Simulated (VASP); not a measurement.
# Al2Cu (I4/mcm) in VASP: single point with LDA

Aim: the single point of Al2Cu with LDA.

All numbers are computed with VASP 6.6.1; they aren't measurements. Logs are shortened: lines on timing, memory, paths and dates and some standing lists are left out, and cuts for length are marked.

## (1) The cell of the first run

The structure is tetragonal, space group I4/mcm (No. 140). Conventional cell: a = 5.998 Å, b = 5.998 Å, c = 4.785 Å, α = 90.00°, β = 90.00°, γ = 90.00°. Al (site symmetry m2m) has 4 Cu at 2.55 Å and 11 Al at 2.70 to 3.19 Å within 3.4 Å. Within 3.2 Å of Cu (site symmetry 422) lie 2 Cu at 2.39 Å and 8 Al at 2.55 Å.

## (2) Single point, LDA

Contents of INCAR:

```
SYSTEM = Al2Cu
PREC = Accurate
ENCUT = 600
EDIFF = 1E-6
ISMEAR = 0
SIGMA = 0.1
LREAL = .FALSE.
LASPH = .TRUE.
NELM = 120
ALGO = Normal
ISIF = 2
LWAVE = .FALSE.
LCHARG = .FALSE.
GGA = CA
NBANDS = 26
GGA_COMPAT = .FALSE.
```

Contents of KPOINTS:

```
Automatic mesh
0
G
  10 10 10
  0 0 0
```

Contents of POSCAR:

```
Al2Cu
1.0
   -2.9988978300      2.9988978300      2.3927372900
    2.9988978300     -2.9988978300      2.3927372900
    2.9988978300      2.9988978300     -2.3927372900
Al Cu
4 2
Direct
    0.3405987458      0.1594012542      0.5000000000
    0.1594012542      0.6594012542      0.8188025084
    0.8405987458      0.3405987458      0.1811974916
    0.6594012542      0.8405987458      0.5000000000
    0.7500000000      0.7500000000      0.0000000000
    0.2500000000      0.2500000000      0.0000000000
```

Potentials or basis: VASP PAW LDA potentials, release 64 (Al, Cu).

The run is started by

```bash
cat potpaw_LDA.64/Al/POTCAR potpaw_LDA.64/Cu/POTCAR > POTCAR
mpirun -np 1 vasp_std > vasp.out
```

OUTCAR:

```text
SYSTEM = Al2Cu
   PREC = Accurate
   ENCUT = 600
   EDIFF = 1E-6
   ISMEAR = 0
   LREAL = .FALSE.
   LASPH = .TRUE.
   NELM = 120
   ISIF = 2
   GGA = CA

 ion  position               nearest neighbor table
   1  0.341  0.159  0.500-   6 2.55   6 2.55   5 2.55   5 2.55   4 2.70   4 2.84   4 2.84   2 3.06
                             3 3.06   2 3.06   3 3.06   3 3.19   2 3.19   3 3.19   2 3.19
   2  0.159  0.659  0.819-   5 2.55   6 2.55   5 2.55   6 2.55   3 2.70   3 2.84   3 2.84   4 3.06
                             1 3.06   1 3.06   4 3.06   1 3.19   4 3.19   1 3.19   4 3.19
   3  0.841  0.341  0.181-   5 2.55   6 2.55   5 2.55   6 2.55   2 2.70   2 2.84   2 2.84   4 3.06
                             1 3.06   1 3.06   4 3.06   1 3.19   4 3.19   1 3.19   4 3.19
   4  0.659  0.841  0.500-   5 2.55   5 2.55   6 2.55   6 2.55   1 2.70   1 2.84   1 2.84   2 3.06
                             3 3.06   2 3.06   3 3.06   3 3.19   2 3.19   2 3.19   3 3.19
   5  0.750  0.750  0.000-   6 2.39   6 2.39   2 2.55   3 2.55   4 2.55   4 2.55   1 2.55   1 2.55
                             2 2.55   3 2.55
   6  0.250  0.250  0.000-   5 2.39   5 2.39   2 2.55   3 2.55   1 2.55   1 2.55   4 2.55   4 2.55
                             3 2.55   2 2.55

  LATTYP: Found a body centered tetragonal cell.
 ALAT       =     5.9977956600
 C/A-ratio  =     0.7978722269

  Lattice vectors:

 A1 = (  -2.9988978300,   2.9988978300,   2.3927372900)
 A2 = (   2.9988978300,  -2.9988978300,   2.3927372900)
 A3 = (   2.9988978300,   2.9988978300,  -2.3927372900)

Analysis of symmetry for initial positions (statically):
=====================================================================
 Subroutine PRICEL returns:
 Original cell was already a primitive cell.

 Routine SETGRP: Setting up the symmetry group for a
 body centered tetragonal supercell.

 Subroutine GETGRP returns: Found 16 space group operations
 (whereof  8 operations were pure point group operations)
 out of a pool of 16 trial point group operations.

The static configuration has the point symmetry C_4h.
 The point group associated with its full space group is D_4h.

Analysis of symmetry for dynamics (positions and initial velocities):
=====================================================================
 Subroutine PRICEL returns:
 Original cell was already a primitive cell.

 Routine SETGRP: Setting up the symmetry group for a
 body centered tetragonal supercell.

 Subroutine GETGRP returns: Found 16 space group operations
 (whereof  8 operations were pure point group operations)
 out of a pool of 16 trial point group operations.

The dynamic configuration has the point symmetry C_4h.
 The point group associated with its full space group is D_4h.

 Subroutine INISYM returns: Found 16 space group operations
 (whereof  8 operations are pure point group operations),
 and found     1 'primitive' translations

----------------------------------------------------------------------------------------

                                     Primitive cell

  volume of cell :      86.0753

  direct lattice vectors                    reciprocal lattice vectors
    -2.998897830  2.998897830  2.392737290     0.000000000  0.166727921  0.208965691
     2.998897830 -2.998897830  2.392737290     0.166727921  0.000000000  0.208965691
     2.998897830  2.998897830 -2.392737290     0.166727921  0.166727921  0.000000000

  length of vectors
     4.869493621  4.869493621  4.869493621     0.267329122  0.267329122  0.235788887

  position of ions in fractional coordinates (direct lattice)
     0.340598746  0.159401254  0.500000000
     0.159401254  0.659401254  0.818802508
     0.840598746  0.340598746  0.181197492
     0.659401254  0.840598746  0.500000000
     0.750000000  0.750000000  0.000000000
     0.250000000  0.250000000  0.000000000

  ion indices of the primitive-cell ions
   primitive index   ion index
                 1           1
                 2           2
                 3           3
                 4           4
                 5           5
                 6           6

----------------------------------------------------------------------------------------

 KPOINTS: Automatic mesh

Automatic generation of k-mesh.
 Grid dimensions read from file:
 generate k-points for:   10   10   10

 Generating k-lattice:

  Cartesian coordinates                     Fractional coordinates (reciprocal lattice)
     0.000000000  0.016672792  0.020896569     0.100000000  0.000000000  0.000000000
     0.016672792  0.000000000  0.020896569     0.000000000  0.100000000  0.000000000
     0.016672792  0.016672792  0.000000000     0.000000000  0.000000000  0.100000000

  Length of vectors
     0.026732912  0.026732912  0.023578889

  Shift w.r.t. Gamma in fractional coordinates (k-lattice)
     0.000000000  0.000000000  0.000000000

 Subroutine IBZKPT returns following result:
 ===========================================

 Found    102 irreducible k-points:

 Following reciprocal coordinates:
            Coordinates               Weight
  0.000000  0.000000  0.000000      1.000000
  0.100000  0.000000 -0.000000      8.000000
  0.200000  0.000000 -0.000000      8.000000
  0.300000 -0.000000  0.000000      8.000000
  0.400000  0.000000 -0.000000      8.000000
  0.500000  0.000000  0.000000      4.000000
[... 16 lines left out ...]
  0.300000  0.300000  0.000000      8.000000
  0.400000  0.300000  0.000000     16.000000
 [... further k-points ...]
   k-points           NKPTS =    102   k-points in BZ     NKDIM =    102   number of bands    NBANDS=     26
   number of dos      NEDOS =    301   number of ions     NIONS =      6
   total plane-waves  NPLWV =  64000
   dimension x,y,z NGX =    40 NGY =   40 NGZ =   40
   dimension x,y,z NGXF=    80 NGYF=   80 NGZF=   80
   ions per type =               4   2
   NGX,Y,Z   is equivalent  to a cutoff of  13.66, 13.66, 13.66 a.u.
   NGXF,Y,Z  is equivalent  to a cutoff of  27.31, 27.31, 27.31 a.u.
 SYSTEM =  Al2Cu
   PREC   = accura    normal or accurate (medium, high low for compatibility)
   ISTART =      0    job   : 0-new  1-cont  2-samecut
   ICHARG =      2    charge: 1-file 2-atom 10-const
   ISPIN  =      1    spin polarized calculation?
   LNONCOLLINEAR =      F non collinear calculations
   LSORBIT =      F    spin-orbit coupling
   LASPH  =      T    aspherical Exc in radial PAW
   ENCUT  =  600.0 eV  44.10 Ry    6.64 a.u.   9.73  9.73  9.73*2*pi/ulx,y,z
   NELM   =    120;   NELMIN=  2; NELMDL= -5     # of ELM steps
   EDIFF  = 0.1E-05   stopping-criterion for ELM
   LREAL  =      F    real-space projection
   EDIFFG = 0.1E-04   stopping-criterion for IOM
   NSW    =      0    number of steps for IOM
   IBRION =     -1    ionic relax: 0-MD 1-quasi-New 2-CG
   NFREE  =      0    steps in history (QN), initial steepest desc. (CG)
   ISIF   =      2    stress and relaxation
   ISYM   =      2    0-nonsym 1-usesym 2-fastsym
   POTIM  = 0.5000    time-step for ionic-motion
   TEBEG  =    0.0;   TEEND  =   0.0 temperature during run
   PSTRESS=    0.0 pullay stress
   NELECT =      34.0000    total number of electrons
   NUPDOWN=      -1.0000    fix difference up-down
   EMIN   =  10.00;   EMAX   =-10.00  energy-range for DOS
   EFERMI =   0.00;   METHOD = LEGACY
   ISMEAR =     0;   SIGMA  =   0.10  broadening in eV -4-tet -1-fermi 0-gaus
   EFERMI_NEDOS =   21; number of points for ismear=-14 and -15
   IALGO  =     38    algorithm
   IMIX   =      4    mixing-type and parameters
     AMIX     =   0.40;   BMIX     =  1.00
     AMIX_MAG =   1.60;   BMIX_MAG =  1.00
  volume/ion in A,a.u.               =      14.35        96.81
  Fermi-wavevector in a.u.,A,eV,Ry     =   1.201181  2.269902 19.630964  1.442835
  Thomas-Fermi vector in A             =   2.336997
   LORBIT       =      0    0 simple, 1 ext, 2 COOP (PROOUT), +10 PAW based schemes
   GGA     = CA    functional components
   LHFCALC =     F    Hartree Fock is set to
   AEXX    =    0.0000 exact exchange contribution
   IVDW    =     0    specifies the selected vdW correction
   LEPSILON=     F    determine dielectric tensor
   LRPA    =     F    only Hartree local field effects (RPA)
 non-spin polarized calculation
 Gauss-broadening in eV      SIGMA  =   0.10
  energy-cutoff  :      600.00
  volume of cell :       86.08
 maximum number of plane-waves:      2902
   NGX = 19   NGY = 19   NGZ = 19

 number of electron      34.0000005 magnetization

 Free energy of the ion-electron system (eV)
  ---------------------------------------------------
  ext. energy  EPLUGINS =         0.00000000
  ---------------------------------------------------
  free energy    TOTEN  =       -27.28045770 eV

  energy without entropy =      -27.27061489  energy(sigma->0) =      -27.27553630

 E-fermi :   8.1882     XC(G=0): -11.2204

 val. band max:        8.1854465619   @ k =  -0.3000  -0.3000   0.2000
 cond. band min:       8.2112876527   @ k =  -0.4000   0.1000   0.0000
 fundamental gap:      0.0258410908
 Fermi energy:         8.1881861719

 k-point     1 :       0.0000    0.0000    0.0000
  band No.  band energies     occupation
      1      -2.8049      2.00000
      2       2.6338      2.00000
      3       2.8139      2.00000
      4       2.8331      2.00000
      5       2.8331      2.00000
      6       3.7698      2.00000
[... 18 lines left out ...]
     25      13.4469      0.00000
     26      14.0869      0.00000

 k-point     2 :       0.1000    0.0000   -0.0000
  band No.  band energies     occupation
      1      -2.6972      2.00000
      2       2.6277      2.00000
      3       2.8138      2.00000
      4       2.8308      2.00000
      5       2.8422      2.00000
      6       3.7538      2.00000
[... 18 lines left out ...]
     25      13.5666      0.00000
[... 608 lines left out ...]
     25      14.4541      0.00000
     26      15.6103      0.00000

 k-point    24 :       0.4000    0.3000    0.0000
  band No.  band energies     occupation
      1      -0.4047      2.00000
      2       0.3820      2.00000
      3       1.2131      2.00000
      4       2.7501      2.00000
      5       3.2124      2.00000
      6       3.3813      2.00000
[... 18 lines left out ...]
     25      15.2393      0.00000
     26      15.3188      0.00000

 [... further k-points ...]

------------------------ aborting loop because EDIFF is reached ----------------------------------------

  FORCE on cell =-STRESS in cart. coord.  units (eV):
  Direction    XX          YY          ZZ          XY          YZ          ZX
  --------------------------------------------------------------------------------------
  -------------------------------------------------------------------------------------
  Total       -1.3673990     -1.3673990     -0.6590421      0.0000000     -0.0000000      0.0000000
  in kB      -25.4523269    -25.4523269    -12.2671981      0.0000000     -0.0000000      0.0000000
  external PRESSURE =     -21.0572840 kB  Pullay stress =       0.0000000 kB

 VOLUME and BASIS-vectors are now :
 -----------------------------------------------------------------------------
  energy-cutoff  :      600.00
  volume of cell :       86.08
      direct lattice vectors                 reciprocal lattice vectors
    -2.998897830  2.998897830  2.392737290     0.000000000  0.166727921  0.208965691
     2.998897830 -2.998897830  2.392737290     0.166727921  0.000000000  0.208965691
     2.998897830  2.998897830 -2.392737290     0.166727921  0.166727921  0.000000000

 POSITION                                       TOTAL-FORCE (eV/Angst)
 -----------------------------------------------------------------------------------
      0.95606      2.04284      0.00000        -0.002192      0.002192     -0.000000
      3.95495      0.95606      0.00000        -0.002192     -0.002192     -0.000000
     -0.95606      2.04284      2.39274         0.002192      0.002192      0.000000
      2.04284      0.95606      2.39274         0.002192     -0.002192     -0.000000
      0.00000      0.00000      3.58911        -0.000000      0.000000      0.000000
      0.00000      0.00000      1.19637        -0.000000      0.000000      0.000000
 -----------------------------------------------------------------------------------
    total drift:                               -0.000000     -0.000000      0.000000

  FREE ENERGIE OF THE ION-ELECTRON SYSTEM (eV)
  ---------------------------------------------------
  free  energy   TOTEN  =       -27.2804577021 eV

  energy  without entropy=      -27.2706148914  energy(sigma->0) =      -27.27553630
```

Run time: 5.1 min. Hardware: 1 thread of Intel Xeon 8481C, shared host; peak memory 0.37 GiB.

Results:

* Free energy: -27.2805 eV
* Pressure: -2.1 GPa
* Largest force: 0.003 eV/Å
* Band gap on the k mesh: zero (bands 17 and 18 overlap by 4.51 eV)

Forces in eV/Å, atoms in the order of the input:
```
Al  -0.002  0.002  0.000
Al  -0.002 -0.002  0.000
Al   0.002  0.002  0.000
Al   0.002 -0.002  0.000
Cu   0.000  0.000  0.000
Cu   0.000  0.000  0.000
```

Stress tensor (GPa, compression positive):
```
-2.55  0.00  0.00
 0.00 -2.55  0.00
 0.00  0.00 -1.23
```

The gap in the log of VASP goes by the Fermi energy; the results here count the filled bands.